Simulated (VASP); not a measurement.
A run of VASP 6.6.1 is set up as follows.

The input POSCAR:

```
Sc
1.0
   -1.9167894524      1.9167894524      1.9167894524
    1.9167894524     -1.9167894524      1.9167894524
    1.9167894524      1.9167894524     -1.9167894524
Sc
1
Direct
    0.0000000000      0.0000000000      0.0000000000
```

The input INCAR.step1:

```
SYSTEM = Sc
PREC = Accurate ; ENCUT = 550
ISMEAR = -1 ; SIGMA = 0.1
LREAL = .False. ; LASPH = .True.
NELM = 120 ; NBANDS = 12
GGA = PE ; ALGO = Normal
EDIFF = 1E-5 ; LWAVE = .True.
LCHARG = .False. ; GGA_COMPAT = .False.
```

INCAR.step2

```
SYSTEM = Sc
PREC = Accurate ; ENCUT = 550
EDIFF = 1E-6 ; ISMEAR = -1
SIGMA = 0.1 ; LREAL = .False.
LASPH = .True. ; NELM = 120
ALGO = Normal ; ISIF = 2
LWAVE = .False. ; LCHARG = .True.
METAGGA = R2SCAN ; LMIXTAU = .True.
LELF = .True. ; LVHAR = .True.
NBANDS = 12 ; ISTART = 1
GGA_COMPAT = .False.
```

File KPOINTS:

```
Automatic mesh
0
Gamma
  14 14 14
  0 0 0
```

Potentials or basis: VASP PAW PBE potentials, release 64 (Sc_sv).

Command:

```sh
$ cat potpaw_PBE.64/Sc_sv/POTCAR > POTCAR
$ cp INCAR.step1 INCAR
$ mpirun -np 1 vasp_std > vasp.out
$ cp INCAR.step2 INCAR
$ mpirun -np 1 vasp_std > vasp.out
```

Task: What does it give for the band gap on the k mesh?

Result: Zero (an odd number of electrons rules out a gap without spin polarisation).

Task: Estimate the pressure.

Result: -5.0 GPa.

Caveat: the cell stands under tension; the PAW data sets were made with another functional, which shifts forces and pressure a little.

The r2SCAN single point behind this took 5.2 min of wall time on one MPI rank of AMD EPYC 7R43 (Zen 3). The host was shared, so the time is rough.
